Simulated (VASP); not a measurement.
# Se (P1) in VASP: relaxation of cell and atoms with PBE

Aim: the relaxation of cell and atoms of Se with PBE.

Program: VASP 6.6.1. These are calculated values, not measurements. Logs are shortened: lines on timing, memory, paths and dates and some standing lists are left out, and cuts for length are marked.

## 1. The cell of the first run

The typed cell holds 3 atoms: a = 4.233 Å, b = 4.997 Å, c = 5.734 Å, α = 95.83°, β = 92.57°, γ = 90.16°.

The cell was generated, and may not be a known phase.

## 2. Relaxation of cell and atoms, PBE

INCAR

```
SYSTEM = Se
  ALGO = All
  EDIFF = 1E-7
  EDIFFG = -0.01
  ENCUT = 500
  GGA = PE
  GGA_COMPAT = .FALSE.
  IBRION = 2
  ISEARCH = 1
  ISIF = 3
  ISMEAR = 0
  KPAR = 4
  LASPH = .TRUE.
  LCHARG = .FALSE.
  LREAL = .FALSE.
  LWAVE = .FALSE.
  NELM = 300
  NELMIN = 4
  NSW = 100
  PREC = Accurate
  SIGMA = 0.02
```

KPOINTS

```
k-points
0
G
  6 6 6
  0 0 0
```

POSCAR

```
Se
1.0
    4.2329583334      0.0000000000      0.0000000000
   -0.0140916450      4.9971237789      0.0000000000
   -0.2573490703     -0.5828253075      5.6982290328
Se
3
Direct
    0.9451991335      0.6404609947      0.6001251801
    0.9696489116      0.3525239391      0.9046265299
    0.6134675511      0.9965458588      0.7547964230
```

Potentials or basis: VASP PAW PBE potentials, release 64 (Se).

Run with:

```bash
cat potpaw_PBE.64/Se/POTCAR > POTCAR
mpirun -np 4 vasp_std > vasp.out
```

OUTCAR:

```text
SYSTEM = Se
   EDIFF = 1E-7
   EDIFFG = -0.01
   ENCUT = 500
   GGA = PE
   IBRION = 2
   ISIF = 3
   ISMEAR = 0
   LASPH = .TRUE.
   LREAL = .FALSE.
   NELM = 300
   NELMIN = 4
   NSW = 100
   PREC = Accurate

 ion  position               nearest neighbor table
   1  0.945  0.640  0.600-   2 2.37   3 2.39
   2  0.970  0.353  0.905-   1 2.37   3 2.39
   3  0.613  0.997  0.755-   1 2.39   2 2.39

  LATTYP: Found a triclinic cell.
 ALAT       =     8.4997326955
 B/A-ratio  =     0.4980107593
 C/A-ratio  =     0.5879177413
 COS(alpha) =     0.0028199399
 COS(beta)  =     0.5208379150
 COS(gamma) =     0.5299459654

  Lattice vectors:

 A1 = (   4.5043990487,  -4.4142984714,  -5.6982290328)
 A2 = (   4.2329583334,   0.0000000000,   0.0000000000)
 A3 = (   0.0140916450,  -4.9971237789,   0.0000000000)

Analysis of symmetry for initial positions (statically):
=====================================================================
 Subroutine PRICEL returns:
 Original cell was already a primitive cell.

 Routine SETGRP: Setting up the symmetry group for a
 triclinic supercell.

 Subroutine GETGRP returns: Found  1 space group operations
 (whereof  1 operations were pure point group operations)
 out of a pool of  2 trial point group operations.

The static configuration has the point symmetry C_1 .

Analysis of symmetry for dynamics (positions and initial velocities):
=====================================================================
 Subroutine PRICEL returns:
 Original cell was already a primitive cell.

 Routine SETGRP: Setting up the symmetry group for a
 triclinic supercell.

 Subroutine GETGRP returns: Found  1 space group operations
 (whereof  1 operations were pure point group operations)
 out of a pool of  2 trial point group operations.

The dynamic configuration has the point symmetry C_1 .

 Subroutine INISYM returns: Found  1 space group operations
 (whereof  1 operations are pure point group operations),
 and found     1 'primitive' translations

----------------------------------------------------------------------------------------

                                     Primitive cell

  volume of cell :     120.5325

  direct lattice vectors                    reciprocal lattice vectors
     4.232958333  0.000000000  0.000000000     0.236241399  0.000666189  0.010737507
    -0.014091645  4.997123779  0.000000000     0.000000000  0.200115115  0.020468141
    -0.257349070 -0.582825307  5.698229033     0.000000000  0.000000000  0.175493122

  length of vectors
     4.232958333  4.997143648  5.733735954     0.236486229  0.201159151  0.175493122

  position of ions in fractional coordinates (direct lattice)
     0.945199133  0.640460995  0.600125180
     0.969648912  0.352523939  0.904626530
     0.613467551  0.996545859  0.754796423

  ion indices of the primitive-cell ions
   primitive index   ion index
                 1           1
                 2           2
                 3           3

----------------------------------------------------------------------------------------

 KPOINTS: k-points

Automatic generation of k-mesh.
 Grid dimensions read from file:
 generate k-points for:    6    6    6

 Generating k-lattice:

  Cartesian coordinates                     Fractional coordinates (reciprocal lattice)
     0.039373567  0.000111032  0.001789585     0.166666667  0.000000000  0.000000000
     0.000000000  0.033352519  0.003411357     0.000000000  0.166666667  0.000000000
     0.000000000  0.000000000  0.029248854     0.000000000  0.000000000  0.166666667

  Length of vectors
     0.039414372  0.033526525  0.029248854

  Shift w.r.t. Gamma in fractional coordinates (k-lattice)
     0.000000000  0.000000000  0.000000000

 Subroutine IBZKPT returns following result:
 ===========================================

 Found    112 irreducible k-points:

 Following reciprocal coordinates:
            Coordinates               Weight
  0.000000  0.000000  0.000000      1.000000
  0.166667  0.000000 -0.000000      2.000000
  0.333333  0.000000 -0.000000      2.000000
  0.500000  0.000000 -0.000000      1.000000
  0.000000  0.166667 -0.000000      2.000000
  0.166667  0.166667 -0.000000      2.000000
[... 16 lines left out ...]
  0.333333  0.000000  0.166667      2.000000
  0.500000  0.000000  0.166667      2.000000
 [... further k-points ...]
   k-points           NKPTS =    112   k-points in BZ     NKDIM =    112   number of bands    NBANDS=     13
   number of dos      NEDOS =    301   number of ions     NIONS =      3
   total plane-waves  NPLWV =  48384
   dimension x,y,z NGX =    32 NGY =   36 NGZ =   42
   dimension x,y,z NGXF=    64 NGYF=   72 NGZF=   84
   ions per type =               3
   NGX,Y,Z   is equivalent  to a cutoff of  12.57, 11.98, 12.18 a.u.
   NGXF,Y,Z  is equivalent  to a cutoff of  25.14, 23.95, 24.36 a.u.
 SYSTEM =  Se
   PREC   = accura    normal or accurate (medium, high low for compatibility)
   ISTART =      0    job   : 0-new  1-cont  2-samecut
   ICHARG =      2    charge: 1-file 2-atom 10-const
   ISPIN  =      1    spin polarized calculation?
   LNONCOLLINEAR =      F non collinear calculations
   LSORBIT =      F    spin-orbit coupling
   LASPH  =      T    aspherical Exc in radial PAW
   ENCUT  =  500.0 eV  36.75 Ry    6.06 a.u.   7.72  9.11 10.45*2*pi/ulx,y,z
   NELM   =    300;   NELMIN=  4; NELMDL= -5     # of ELM steps
   EDIFF  = 0.1E-06   stopping-criterion for ELM
   LREAL  =      F    real-space projection
   EDIFFG = -.1E-01   stopping-criterion for IOM
   NSW    =    100    number of steps for IOM
   IBRION =      2    ionic relax: 0-MD 1-quasi-New 2-CG
   NFREE  =      1    steps in history (QN), initial steepest desc. (CG)
   ISIF   =      3    stress and relaxation
   ISYM   =      2    0-nonsym 1-usesym 2-fastsym
   POTIM  = 0.5000    time-step for ionic-motion
   TEBEG  =    0.0;   TEEND  =   0.0 temperature during run
   PSTRESS=    0.0 pullay stress
   NELECT =      18.0000    total number of electrons
   NUPDOWN=      -1.0000    fix difference up-down
   EMIN   =  10.00;   EMAX   =-10.00  energy-range for DOS
   EFERMI =   0.00;   METHOD = LEGACY
   ISMEAR =     0;   SIGMA  =   0.02  broadening in eV -4-tet -1-fermi 0-gaus
   EFERMI_NEDOS =   21; number of points for ismear=-14 and -15
   IALGO  =     58    algorithm
   IMIX   =      4    mixing-type and parameters
     AMIX     =   0.40;   BMIX     =  1.00
     AMIX_MAG =   1.60;   BMIX_MAG =  1.00
  volume/ion in A,a.u.               =      40.18       271.13
  Fermi-wavevector in a.u.,A,eV,Ry     =   0.868556  1.641332 10.264085  0.754389
  Thomas-Fermi vector in A             =   1.987251
   LORBIT       =      0    0 simple, 1 ext, 2 COOP (PROOUT), +10 PAW based schemes
   GGA     = PE    functional components
   LHFCALC =     F    Hartree Fock is set to
   AEXX    =    0.0000 exact exchange contribution
   IVDW    =     0    specifies the selected vdW correction
   LEPSILON=     F    determine dielectric tensor
   LRPA    =     F    only Hartree local field effects (RPA)
 conjugate gradient relaxation of ions
 non-spin polarized calculation
 Gauss-broadening in eV      SIGMA  =   0.02
  energy-cutoff  :      500.00
  volume of cell :      120.53
 maximum number of plane-waves:      3081
   NGX = 15   NGY = 19   NGZ = 21

--------------------------------------- Ionic step        1  -------------------------------------------

 number of electron      17.9999999 magnetization

 Free energy of the ion-electron system (eV)
  ---------------------------------------------------
  ext. energy  EPLUGINS =         0.00000000
  ---------------------------------------------------
  free energy    TOTEN  =       -10.45488215 eV

  energy without entropy =      -10.45488215  energy(sigma->0) =      -10.45488215

------------------------ aborting loop because EDIFF is reached ----------------------------------------

  FORCE on cell =-STRESS in cart. coord.  units (eV):
  Direction    XX          YY          ZZ          XY          YZ          ZX
  --------------------------------------------------------------------------------------
  -------------------------------------------------------------------------------------
  Total        0.0263950      0.0219900      0.0457946     -0.0122871     -0.0362063     -0.0322244
  in kB        0.3508554      0.2923026      0.6087248     -0.1633259     -0.4812717     -0.4283431
  external PRESSURE =       0.4172943 kB  Pullay stress =       0.0000000 kB
[... 92 lines left out ...]
  FREE ENERGIE OF THE ION-ELECTRON SYSTEM (eV)
  ---------------------------------------------------
  free  energy   TOTEN  =       -10.4549717610 eV

  energy  without entropy=      -10.4549717610  energy(sigma->0) =      -10.45497176

 E-fermi :  -0.0645     XC(G=0):  -7.0472

 val. band max:       -0.1508120379   @ k =   0.3333   0.3333   0.5000
 cond. band min:       1.3620058543   @ k =   0.1667   0.5000   0.5000
 fundamental gap:      1.5128178921
 Fermi energy:        -0.0645205991

 k-point     1 :       0.0000    0.0000    0.0000
  band No.  band energies     occupation
      1     -15.1781      2.00000
      2     -11.4900      2.00000
      3     -11.2918      2.00000
      4      -3.9924      2.00000
      5      -3.9464      2.00000
      6      -3.0967      2.00000
      7      -1.8447      2.00000
      8      -1.6293      2.00000
      9      -0.2904      2.00000
     10       2.1561      0.00000
     11       2.5660      0.00000
     12       3.4394      0.00000
     13       4.9078      0.00000
[... 353 lines left out ...]
 k-point    24 :       0.5000    0.0000    0.1667
  band No.  band energies     occupation
      1     -14.8731      2.00000
      2     -11.7081      2.00000
      3     -11.3511      2.00000
      4      -4.5569      2.00000
      5      -4.2548      2.00000
      6      -2.7746      2.00000
      7      -2.1714      2.00000
      8      -2.0587      2.00000
      9      -0.8075      2.00000
     10       2.3850      0.00000
     11       3.1631      0.00000
     12       3.5215      0.00000
     13       6.1782      0.00000

 [... further k-points ...]

[... ionic steps 4 to 80 ...]

--------------------------------------- Ionic step       81  -------------------------------------------

 number of electron      18.0000000 magnetization

------------------------ aborting loop because EDIFF is reached ----------------------------------------

  FORCE on cell =-STRESS in cart. coord.  units (eV):
  Direction    XX          YY          ZZ          XY          YZ          ZX
  --------------------------------------------------------------------------------------
  -------------------------------------------------------------------------------------
  Total       -0.0000002      0.0360869     -0.0160717      0.0061754     -0.0042418     -0.0089177
  in kB       -0.0000027      0.5271713     -0.2347814      0.0902132     -0.0619654     -0.1302730
  external PRESSURE =       0.0974624 kB  Pullay stress =       0.0000000 kB
[... 59 lines left out ...]
  energy  without entropy=      -10.4679461611  energy(sigma->0) =      -10.46794616

--------------------------------------- Ionic step       83  -------------------------------------------

 number of electron      18.0000000 magnetization

 Free energy of the ion-electron system (eV)
  ---------------------------------------------------
  ext. energy  EPLUGINS =         0.00000000
  ---------------------------------------------------
  free energy    TOTEN  =       -10.46797323 eV

  energy without entropy =      -10.46797323  energy(sigma->0) =      -10.46797323

 E-fermi :   0.3475     XC(G=0):  -7.3348

 val. band max:        0.2086965770   @ k =   0.3333   0.3333   0.5000
 cond. band min:       1.6104986521   @ k =   0.1667   0.5000   0.5000
 fundamental gap:      1.4018020751
 Fermi energy:         0.3474845896

 k-point     1 :       0.0000    0.0000    0.0000
  band No.  band energies     occupation
      1     -14.8308      2.00000
      2     -11.1399      2.00000
      3     -10.9491      2.00000
      4      -3.6961      2.00000
      5      -3.6316      2.00000
      6      -2.7909      2.00000
      7      -1.4971      2.00000
      8      -1.2695      2.00000
      9       0.0041      2.00000
     10       2.4538      0.00000
     11       2.8664      0.00000
     12       3.7895      0.00000
     13       5.3319      0.00000
[... 353 lines left out ...]
 k-point    24 :       0.5000    0.0000    0.1667
  band No.  band energies     occupation
      1     -14.4945      2.00000
      2     -11.3862      2.00000
      3     -11.0196      2.00000
      4      -4.2229      2.00000
      5      -3.9316      2.00000
      6      -2.5420      2.00000
      7      -1.8540      2.00000
      8      -1.6798      2.00000
      9      -0.5034      2.00000
     10       2.6627      0.00000
     11       3.4611      0.00000
     12       3.8253      0.00000
     13       6.6707      0.00000

 [... further k-points ...]
[... 5 lines left out ...]
  --------------------------------------------------------------------------------------
  -------------------------------------------------------------------------------------
  Total        0.0112655     -0.0155649     -0.0113966      0.0078441      0.0094120     -0.0113583
  in kB        0.1646366     -0.2274683     -0.1665524      0.1146359      0.1375495     -0.1659921
  external PRESSURE =      -0.0764614 kB  Pullay stress =       0.0000000 kB
[... 18 lines left out ...]
  FREE ENERGIE OF THE ION-ELECTRON SYSTEM (eV)
  ---------------------------------------------------
  free  energy   TOTEN  =       -10.4679732271 eV

  energy  without entropy=      -10.4679732271  energy(sigma->0) =      -10.46797323

 reached required accuracy - stopping structural energy minimisation
```

Wall time 29 min (4 MPI ranks of Intel Xeon Platinum 8259CL at 2.50GHz (Skylake/Cascade Lake), shared host); peak memory 0.47 GiB.

Results:

* Free energy: -10.4680 eV
* Relaxed volume: 36.54 Å³/atom
* Relaxed cell: a = 4.217 Å, b = 5.000 Å, c = 5.838 Å, α = 113.05°, β = 103.31°, γ = 90.11°
* Space group after relaxing (to 0.1 Å): P1 (No. 1)
* Energy gained by relaxing: 4.4 meV/atom
* Ionic steps: 83
* Pressure after relaxing: 0.0 GPa
* Largest force after relaxing: 0.005 eV/Å
* Band gap on the k mesh: 1.40 eV (least direct gap 1.53 eV)

Forces on the atoms (eV/Å):
```
Se   0.000  0.002 -0.002
Se   0.003  0.001  0.003
Se  -0.003 -0.003 -0.001
```

The path:
```
step  energy change (eV)  largest force (eV/Å)  pressure (GPa)  volume (Å³)
   1              0.0000                0.0264            0.04       120.53
   4             -0.0002                0.0214           -0.01       120.66
   7             -0.0003                0.0195            0.01       120.64
  10             -0.0006                0.0300            0.00       120.84
  13             -0.0007                0.0350           -0.02       121.19
  16             -0.0009                0.0611            0.14       121.12
  19             -0.0011                0.0245           -0.02       121.44
  22             -0.0014                0.0461            0.02       121.63
  25             -0.0017                0.0341           -0.01       121.95
  28             -0.0022                0.0517           -0.03       122.56
  31             -0.0033                0.0810            0.06       122.58
  34             -0.0041                0.0383           -0.11       123.01
  37             -0.0044                0.0361           -0.01       122.70
  40             -0.0048                0.0999            0.14       121.41
  43             -0.0053                0.0540            0.04       121.71
  46             -0.0058                0.0665           -0.11       121.18
  49             -0.0067                0.0689           -0.09       119.96
  52             -0.0069                0.2128            0.43       115.11
  55             -0.0085                0.1258            0.18       116.30
  58             -0.0092                0.0815            0.08       114.17
  61             -0.0097                0.0326           -0.10       114.30
  64             -0.0098                0.0679            0.11       113.40
  67             -0.0103                0.0249           -0.06       113.65
  70             -0.0111                0.0434            0.00       112.15
  73             -0.0121                0.0597           -0.02       111.30
  76             -0.0127                0.0245            0.01       110.11
  79             -0.0130                0.0110            0.02       109.65
  82             -0.0131                0.0155            0.02       109.61
  83             -0.0131                0.0046           -0.01       109.63
```

Final structure:
```yaml
crystal:
  lattice:
    - [4.19775, -0.03203, -0.40177]
    - [-0.04251, 4.94542, -0.73560]
    - [-0.82676, -1.48776, 5.58395]
  atoms:
    - { symbol: Se, position: [0.90367, 0.58230, 0.58600] }
    - { symbol: Se, position: [0.01263, 0.41084, 0.92075] }
    - { symbol: Se, position: [0.61201, 0.99639, 0.75280] }
```

Levels at points of the mesh, in eV from the valence-band top:
```csv
k point,band 5,band 6,band 7,band 8,band 9,band 10,band 11,band 12,band 13
"(0.00, 0.00, 0.00)",-3.84,-3.00,-1.71,-1.48,-0.20,2.25,2.66,3.58,5.12
"(0.50, 0.00, 0.00)",-4.12,-2.85,-2.08,-1.86,-0.73,2.63,3.24,3.54,6.19
"(0.00, 0.50, 0.00)",-3.44,-3.00,-1.20,-0.71,-0.33,1.98,2.14,2.69,6.39
"(0.50, 0.50, 0.00)",-4.10,-3.94,-0.80,-0.61,-0.06,2.08,2.89,3.31,6.47
"(0.00, 0.00, 0.50)",-3.53,-2.67,-1.81,-1.19,-0.01,2.28,2.31,2.97,6.52
"(0.50, 0.00, 0.50)",-4.24,-2.41,-2.15,-1.83,-0.66,2.12,3.35,3.48,6.63
"(0.00, 0.50, 0.50)",-3.16,-3.07,-1.10,-0.63,-0.44,1.50,2.25,2.43,6.74
"(0.50, 0.50, 0.50)",-4.14,-3.60,-0.71,-0.53,-0.14,1.59,2.79,3.18,6.23
```
